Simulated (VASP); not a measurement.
Set up this calculation in VASP 6.6.1, as the native input.

```yaml
Task: single point
Functional: PBEsol
Potentials_or_basis: VASP PAW PBE potentials, release 64 (Ge_d)
Cutoff: 500 eV
k_mesh: 14 × 14 × 14
Occupations: gaussian, width 0.1 eV
Spin: no spin polarisation
Dipole_correction: no
Further_INCAR_settings: ALGO = Normal; EDIFF = 1e-06; NBANDS = 21
```

The structure of Ge lies in POSCAR:

```
Ge
1.0
    0.0000000000      2.8378806839      2.8378806839
    2.8378806839      0.0000000000      2.8378806839
    2.8378806839      2.8378806839      0.0000000000
Ge
2
Direct
    0.5000000000      0.5000000000      0.5000000000
    0.7500000000      0.7500000000      0.7500000000
```

The input as run:

INCAR

```
  ALGO = Normal
  EDIFF = 1E-6
  ENCUT = 500
  GGA = PS
  GGA_COMPAT = F
  ISIF = 2
  ISMEAR = 0
  LASPH = T
  LCHARG = F
  LREAL = F
  LWAVE = F
  NBANDS = 21
  NELM = 120
  PREC = Accurate
  SIGMA = 0.1
```

KPOINTS

```
k-points
0
Gamma
  14 14 14
```

Potentials or basis: VASP PAW PBE potentials, release 64 (Ge_d).

The run is started by

```sh
$ cat potpaw_PBE.64/Ge_d/POTCAR > POTCAR
$ mpirun -np 1 vasp_std > vasp.out
```

It gave:

```json
{"Pressure": "-0.5 GPa", "Band gap on the k mesh": "zero (filled and empty bands touch)"}
```

Caveat: semilocal functionals underestimate gaps, and a narrow one can read as zero; the PAW data sets were made with another functional, which shifts forces and pressure a little.

Run time: 65 s on 1 thread of Intel(R) Xeon(R) Processor (Emerald Rapids), with other jobs on the host, peak memory 0.22 GiB.
